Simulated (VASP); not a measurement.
# AlCu (rocksalt type) (Fm-3m) in VASP: single point with PBEsol

Aim: the single point of AlCu (rocksalt type) with PBEsol.

Program: VASP 6.6.1. These are calculated values, not measurements. Logs are shortened: lines on timing, memory, paths and dates and some standing lists are left out, and cuts for length are marked.

## 1. The cell of the first run

It takes space group Fm-3m (No. 225, cubic). The conventional cell has a = 4.983 Å, b = 4.983 Å, c = 4.983 Å, α = 90.00°, β = 90.00°, γ = 90.00°. Within 3.3 Å of Cu (site symmetry m-3m) lie 6 Al at 2.49 Å. Al (site symmetry m-3m) has 6 Cu at 2.49 Å within 3.3 Å.

## 2. Single point, PBEsol (15.47 Å³/atom)

INCAR

```
ALGO = Normal
EDIFF = 1E-6
ENCUT = 600
GGA = PS
GGA_COMPAT = False
ISIF = 2
ISMEAR = -1
LASPH = True
LCHARG = False
LREAL = False
LWAVE = False
NBANDS = 14
NELM = 120
PREC = Accurate
SIGMA = 0.1
```

KPOINTS

```
k-points
0
Gamma
  14 14 14
```

POSCAR

```
AlCu
1.0
    0.0000000000      2.4915800098      2.4915800098
    2.4915800098      0.0000000000      2.4915800098
    2.4915800098      2.4915800098      0.0000000000
Cu Al
1 1
Direct
    0.0000000000      0.0000000000      0.0000000000
    0.5000000000      0.5000000000      0.5000000000
```

Potentials or basis: VASP PAW PBE potentials, release 64 (Cu, Al).

On the command line:

```sh
$ cat potpaw_PBE.64/Cu/POTCAR potpaw_PBE.64/Al/POTCAR > POTCAR
$ mpirun -np 1 vasp_std > vasp.out
```

OUTCAR:

```text
EDIFF = 1E-6
   ENCUT = 600
   GGA = PS
   ISIF = 2
   ISMEAR = -1
   LASPH = True
   LREAL = False
   NELM = 120
   PREC = Accurate

 ion  position               nearest neighbor table
   1  0.000  0.000  0.000-   2 2.49   2 2.49   2 2.49   2 2.49   2 2.49   2 2.49
   2  0.500  0.500  0.500-   1 2.49   1 2.49   1 2.49   1 2.49   1 2.49   1 2.49

  LATTYP: Found a face centered cubic cell.
 ALAT       =     4.9831600196

  Lattice vectors:

 A1 = (   0.0000000000,   2.4915800098,   2.4915800098)
 A2 = (   2.4915800098,   0.0000000000,   2.4915800098)
 A3 = (   2.4915800098,   2.4915800098,   0.0000000000)

Analysis of symmetry for initial positions (statically):
=====================================================================
 Subroutine PRICEL returns:
 Original cell was already a primitive cell.

 Routine SETGRP: Setting up the symmetry group for a
 face centered cubic supercell.

 Subroutine GETGRP returns: Found 48 space group operations
 (whereof 48 operations were pure point group operations)
 out of a pool of 48 trial point group operations.

The static configuration has the point symmetry O_h .

Analysis of symmetry for dynamics (positions and initial velocities):
=====================================================================
 Subroutine PRICEL returns:
 Original cell was already a primitive cell.

 Routine SETGRP: Setting up the symmetry group for a
 face centered cubic supercell.

 Subroutine GETGRP returns: Found 48 space group operations
 (whereof 48 operations were pure point group operations)
 out of a pool of 48 trial point group operations.

The dynamic configuration has the point symmetry O_h .

 Subroutine INISYM returns: Found 48 space group operations
 (whereof 48 operations are pure point group operations),
 and found     1 'primitive' translations

----------------------------------------------------------------------------------------

                                     Primitive cell

  volume of cell :      30.9353

  direct lattice vectors                    reciprocal lattice vectors
     0.000000000  2.491580010  2.491580010    -0.200675876  0.200675876  0.200675876
     2.491580010  0.000000000  2.491580010     0.200675876 -0.200675876  0.200675876
     2.491580010  2.491580010  0.000000000     0.200675876  0.200675876 -0.200675876

  length of vectors
     3.523626242  3.523626242  3.523626242     0.347580812  0.347580812  0.347580812

  position of ions in fractional coordinates (direct lattice)
     0.000000000  0.000000000  0.000000000
     0.500000000  0.500000000  0.500000000

  ion indices of the primitive-cell ions
   primitive index   ion index
                 1           1
                 2           2

----------------------------------------------------------------------------------------

 KPOINTS: k-points

Automatic generation of k-mesh.
 Grid dimensions read from file:
 generate k-points for:   14   14   14

 Generating k-lattice:

  Cartesian coordinates                     Fractional coordinates (reciprocal lattice)
    -0.014333991  0.014333991  0.014333991     0.071428571  0.000000000  0.000000000
     0.014333991 -0.014333991  0.014333991     0.000000000  0.071428571  0.000000000
     0.014333991  0.014333991 -0.014333991     0.000000000  0.000000000  0.071428571

  Length of vectors
     0.024827201  0.024827201  0.024827201

  Shift w.r.t. Gamma in fractional coordinates (k-lattice)
     0.000000000  0.000000000  0.000000000

 Subroutine IBZKPT returns following result:
 ===========================================

 Found    104 irreducible k-points:

 Following reciprocal coordinates:
            Coordinates               Weight
  0.000000  0.000000  0.000000      1.000000
  0.071429  0.000000  0.000000      8.000000
  0.142857  0.000000  0.000000      8.000000
  0.214286  0.000000  0.000000      8.000000
  0.285714  0.000000  0.000000      8.000000
  0.357143  0.000000  0.000000      8.000000
[... 16 lines left out ...]
  0.214286  0.142857  0.000000     24.000000
  0.285714  0.142857  0.000000     24.000000
 [... further k-points ...]
   k-points           NKPTS =    104   k-points in BZ     NKDIM =    104   number of bands    NBANDS=     14
   number of dos      NEDOS =    301   number of ions     NIONS =      2
   total plane-waves  NPLWV =  21952
   dimension x,y,z NGX =    28 NGY =   28 NGZ =   28
   dimension x,y,z NGXF=    56 NGYF=   56 NGZF=   56
   ions per type =               1   1
   NGX,Y,Z   is equivalent  to a cutoff of  13.21, 13.21, 13.21 a.u.
   NGXF,Y,Z  is equivalent  to a cutoff of  26.42, 26.42, 26.42 a.u.
 SYSTEM =  unknown system
   PREC   = accura    normal or accurate (medium, high low for compatibility)
   ISTART =      0    job   : 0-new  1-cont  2-samecut
   ICHARG =      2    charge: 1-file 2-atom 10-const
   ISPIN  =      1    spin polarized calculation?
   LNONCOLLINEAR =      F non collinear calculations
   LSORBIT =      F    spin-orbit coupling
   LASPH  =      T    aspherical Exc in radial PAW
   ENCUT  =  600.0 eV  44.10 Ry    6.64 a.u.   7.04  7.04  7.04*2*pi/ulx,y,z
   NELM   =    120;   NELMIN=  2; NELMDL= -5     # of ELM steps
   EDIFF  = 0.1E-05   stopping-criterion for ELM
   LREAL  =      F    real-space projection
   EDIFFG = 0.1E-04   stopping-criterion for IOM
   NSW    =      0    number of steps for IOM
   IBRION =     -1    ionic relax: 0-MD 1-quasi-New 2-CG
   NFREE  =      0    steps in history (QN), initial steepest desc. (CG)
   ISIF   =      2    stress and relaxation
   ISYM   =      2    0-nonsym 1-usesym 2-fastsym
   POTIM  = 0.5000    time-step for ionic-motion
   TEBEG  =    0.0;   TEEND  =   0.0 temperature during run
   PSTRESS=    0.0 pullay stress
   NELECT =      14.0000    total number of electrons
   NUPDOWN=      -1.0000    fix difference up-down
   EMIN   =  10.00;   EMAX   =-10.00  energy-range for DOS
   EFERMI =   0.00;   METHOD = LEGACY
   ISMEAR =    -1;   SIGMA  =   0.10  broadening in eV -4-tet -1-fermi 0-gaus
   EFERMI_NEDOS =   21; number of points for ismear=-14 and -15
   IALGO  =     38    algorithm
   IMIX   =      4    mixing-type and parameters
     AMIX     =   0.40;   BMIX     =  1.00
     AMIX_MAG =   1.60;   BMIX_MAG =  1.00
  volume/ion in A,a.u.               =      15.47       104.38
  Fermi-wavevector in a.u.,A,eV,Ry     =   1.256896  2.375189 21.494314  1.579788
  Thomas-Fermi vector in A             =   2.390582
   LORBIT       =      0    0 simple, 1 ext, 2 COOP (PROOUT), +10 PAW based schemes
   GGA     = PS    functional components
   LHFCALC =     F    Hartree Fock is set to
   AEXX    =    0.0000 exact exchange contribution
   IVDW    =     0    specifies the selected vdW correction
   LEPSILON=     F    determine dielectric tensor
   LRPA    =     F    only Hartree local field effects (RPA)
 non-spin polarized calculation
  energy-cutoff  :      600.00
  volume of cell :       30.94
 maximum number of plane-waves:      1056
   NGX = 15   NGY = 15   NGZ = 15

 number of electron      14.0000013 magnetization

 Free energy of the ion-electron system (eV)
  ---------------------------------------------------
  ext. energy  EPLUGINS =         0.00000000
  ---------------------------------------------------
  free energy    TOTEN  =        -7.90294799 eV

  energy without entropy =       -7.87625065  energy(sigma->0) =       -7.88959932

 E-fermi :   6.7857     XC(G=0): -10.9092

 val. band max:        6.7377653854   @ k =  -0.4286   0.4286   0.1429
 cond. band min:       6.7884105176   @ k =  -0.2857   0.2857   0.0714
 fundamental gap:      0.0506451322
 Fermi energy:         6.7857150358

 k-point     1 :       0.0000    0.0000    0.0000
  band No.  band energies     occupation
      1      -3.0811      2.00000
      2       3.1178      2.00000
      3       3.1178      2.00000
      4       3.1297      2.00000
      5       3.1297      2.00000
      6       3.1297      2.00000
      7      12.4516      0.00000
      8      12.4516      0.00000
      9      12.4516      0.00000
     10      16.0903      0.00000
     11      16.0903      0.00000
     12      16.0903      0.00000
     13      17.8070      0.00000
     14      19.9958      0.00000

 k-point     2 :       0.0714    0.0000    0.0000
  band No.  band energies     occupation
      1      -2.9878      2.00000
      2       3.1047      2.00000
      3       3.1047      2.00000
      4       3.1135      2.00000
      5       3.1459      2.00000
      6       3.1460      2.00000
      7      11.6908      0.00000
      8      12.3931      0.00000
      9      12.3931      0.00000
     10      15.8657      0.00000
     11      16.2887      0.00000
     12      16.2887      0.00000
     13      18.6546      0.00000
     14      18.7599      0.00000

 k-point     3 :       0.1429    0.0000    0.0000
  band No.  band energies     occupation
      1      -2.7090      2.00000
      2       3.0636      2.00000
      3       3.0636      2.00000
      4       3.0651      2.00000
      5       3.1968      2.00000
      6       3.1968      2.00000
      7      10.1024      0.00000
      8      12.2653      0.00000
      9      12.2653      0.00000
     10      15.5543      0.00000
     11      16.6706      0.00000
     12      16.6706      0.00000
     13      17.6278      0.00000
     14      17.6278      0.00000
[... 324 lines left out ...]
 k-point    23 :       0.2143    0.1429    0.0000
  band No.  band energies     occupation
      1      -2.2513      2.00000
      2       2.9262      2.00000
      3       2.9978      2.00000
      4       3.1289      2.00000
      5       3.2396      2.00000
      6       3.2643      2.00000
      7       9.7089      0.00000
      8      10.5758      0.00000
      9      12.0519      0.00000
     10      13.5791      0.00000
     11      14.2244      0.00000
     12      18.1582      0.00000
     13      18.3364      0.00000
     14      20.0024      0.00000

 k-point    24 :       0.2857    0.1429    0.0000
  band No.  band energies     occupation
      1      -1.7382      2.00000
      2       2.8370      2.00000
      3       2.9347      2.00000
      4       3.0758      2.00000
      5       3.3117      2.00000
      6       3.3570      2.00000
      7       8.0379      0.00001
      8      10.3027      0.00000
      9      12.2147      0.00000
     10      12.4398      0.00000
     11      14.8803      0.00000
     12      17.8643      0.00000
     13      18.0846      0.00000
     14      20.4516      0.00000

 [... further k-points ...]

------------------------ aborting loop because EDIFF is reached ----------------------------------------

  FORCE on cell =-STRESS in cart. coord.  units (eV):
  Direction    XX          YY          ZZ          XY          YZ          ZX
  --------------------------------------------------------------------------------------
  -------------------------------------------------------------------------------------
  Total        0.0608272      0.0608272      0.0608272      0.0000000     -0.0000000      0.0000000
  in kB        3.1503153      3.1503153      3.1503153      0.0000000     -0.0000000      0.0000000
  external PRESSURE =       3.1503153 kB  Pullay stress =       0.0000000 kB

 VOLUME and BASIS-vectors are now :
 -----------------------------------------------------------------------------
  energy-cutoff  :      600.00
  volume of cell :       30.94
      direct lattice vectors                 reciprocal lattice vectors
     0.000000000  2.491580010  2.491580010    -0.200675876  0.200675876  0.200675876
     2.491580010  0.000000000  2.491580010     0.200675876 -0.200675876  0.200675876
     2.491580010  2.491580010  0.000000000     0.200675876  0.200675876 -0.200675876

 POSITION                                       TOTAL-FORCE (eV/Angst)
 -----------------------------------------------------------------------------------
      0.00000      0.00000      0.00000        -0.000000     -0.000000     -0.000000
      2.49158      2.49158      2.49158         0.000000      0.000000      0.000000
 -----------------------------------------------------------------------------------
    total drift:                               -0.000000     -0.000000      0.000000

  FREE ENERGIE OF THE ION-ELECTRON SYSTEM (eV)
  ---------------------------------------------------
  free  energy   TOTEN  =        -7.9029479911 eV

  energy  without entropy=       -7.8762506483  energy(sigma->0) =       -7.88959932
```

Wall time 61 s (1 thread of Intel Xeon (Emerald Rapids), shared host); peak memory 0.19 GiB.

Results:

```yaml
Free_energy: -7.9029 eV
Pressure: 0.3 GPa
Band_gap_on_the_k_mesh: zero (bands 7 and 8 overlap by 7.18 eV)
```

Caveat: the PAW data sets were made with another functional, which shifts forces and pressure a little.

The gap in the log of VASP goes by the Fermi energy; the results here count the filled bands.